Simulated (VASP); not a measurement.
Wanted: the native input for a VASP 6.6.1 run.

```
Task                   : single point
Functional             : PBE
Potentials or basis    : VASP PAW PBE potentials, release 64 (Ba_sv, Ti_sv, O)
Cutoff                 : 600 eV
k mesh                 : 4 × 4 × 4
Occupations            : gaussian, width 0.1 eV
Spin                   : no spin polarisation
Dipole correction      : no
Further INCAR settings : ALGO = Normal; EDIFF = 1e-06; NBANDS = 28
```

The structure of BaTiO3 lies in POSCAR:

```
BaTiO3
1.0
    3.9998000000      0.0000000000      0.0000000000
    0.0000000000      3.9998000000      0.0000000000
    0.0000000000      0.0000000000      4.0180000000
Ba Ti O
1 1 3
Direct
    0.0000000000      0.0000000000      0.0000000000
    0.5000000000      0.5000000000      0.4900000000
    0.5000000000      0.5000000000      0.0190000000
    0.5000000000      0.0000000000      0.5170000000
    0.0000000000      0.5000000000      0.5170000000
```

These files were run (other wordings do the same):

INCAR

```
SYSTEM = BaTiO3
ALGO     = Normal         ! electronic algorithm
EDIFF    = 1E-6           ! SCF threshold, eV
ENCUT    = 600            ! plane-wave cutoff, eV
GGA      = PE             ! functional
GGA_COMPAT= .False.      
ISIF     = 2              ! what is computed and relaxed
ISMEAR   = 0              ! smearing method
LASPH    = .True.         ! aspherical terms in the spheres
LCHARG   = .False.        ! write CHGCAR
LREAL    = .False.        ! projectors in reciprocal space
LWAVE    = .False.        ! write WAVECAR
NBANDS   = 28             ! bands
NELM     = 120            ! most SCF steps
PREC     = Accurate       ! precision mode
SIGMA    = 0.1            ! smearing width, eV
```

KPOINTS

```
k-points
0
Gamma
  4 4 4
  0 0 0
```

Potentials or basis: VASP PAW PBE potentials, release 64 (Ba_sv, Ti_sv, O).

Command:

```console
$ cat potpaw_PBE.64/Ba_sv/POTCAR potpaw_PBE.64/Ti_sv/POTCAR potpaw_PBE.64/O/POTCAR > POTCAR
$ mpirun -np 1 vasp_std > vasp.out
```

It gave:

- Pressure: 4.1 GPa
- Largest force: 0.309 eV/Å
- Band gap on the k mesh: 1.76 eV (least direct gap 2.05 eV)

Caveat: the cell stands under pressure; spin-orbit coupling is left out, which moves the levels of the heavy elements.

Run time: 26 s on 1 thread of Intel(R) Xeon(R) Processor (Emerald Rapids) (shared host), peak memory 0.2 GiB.
